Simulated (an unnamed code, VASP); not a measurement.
# One calculation of LiNbO3, two programs

```
Li Nb O
1.0
     2.59484    1.49813    4.67218
    -2.59484    1.49813    4.67218
     0.00000   -2.99627    4.67218
Li Nb O
2 2 6
Direct
  0.27000 0.20030 0.34478
  0.78163 0.78163 0.78163
  0.00042 0.00042 0.00042
  0.50042 0.50042 0.50042
  0.11059 0.35797 0.72107
  0.72107 0.11059 0.35797
  0.35797 0.72107 0.11059
  0.22107 0.85797 0.61059
  0.85797 0.61059 0.22107
  0.61059 0.22107 0.85797
```

Alike in both runs: task single point; functional PBE; k mesh 6 × 6 × 6; occupations gaussian, width 0.05 eV; no spin polarisation.

|  | VASP | unnamed code |
| --- | --- | --- |
| version | VASP 6.6.1 | unnamed code |
| potentials or method | VASP PAW PBE potentials, release 64 (Li_sv, Nb_sv, O), cutoff 520 eV | scalar-relativistic, plane waves, PAW |
| valence electrons in the cell | 68 | 68 |

```csv
,VASP,unnamed code,unnamed code less VASP
gap on the k mesh at the Fermi level (eV),3.49,3.51,+0.014
least direct gap on the mesh (eV),3.53,3.54,+0.012
rms of the force components (eV/Å),0.536,0.515,-0.0213
```

Atom by atom the forces differ by 0.026 eV/Å (rms over components). The functional is the same, so the differences come from potentials, cutoffs and numerics.

Noted on VASP's run: the cutoff is short for stress, so the pressure is rough.

How long it took:

|  | VASP | unnamed code |
| --- | --- | --- |
| wall time | not given | 46 s |
| run on | 1 core | 2 threads |
| processor | Intel Xeon Platinum 8488C (Sapphire Rapids) | Intel Xeon at 2.5 GHz (Skylake/Cascade Lake) |
| launch command | `mpirun -np 1 vasp_std > vasp.out` | `dft run input.yaml --threads 2 --pin off --max-ram 5120MiB --backend cpu --events-out ev --progress --plain --runs-dir out` |

Each time is that of a single run on a shared host, so it is rough. A time includes anything else that the run computed. The unnamed code was a development build. These times show the scale of the cost.
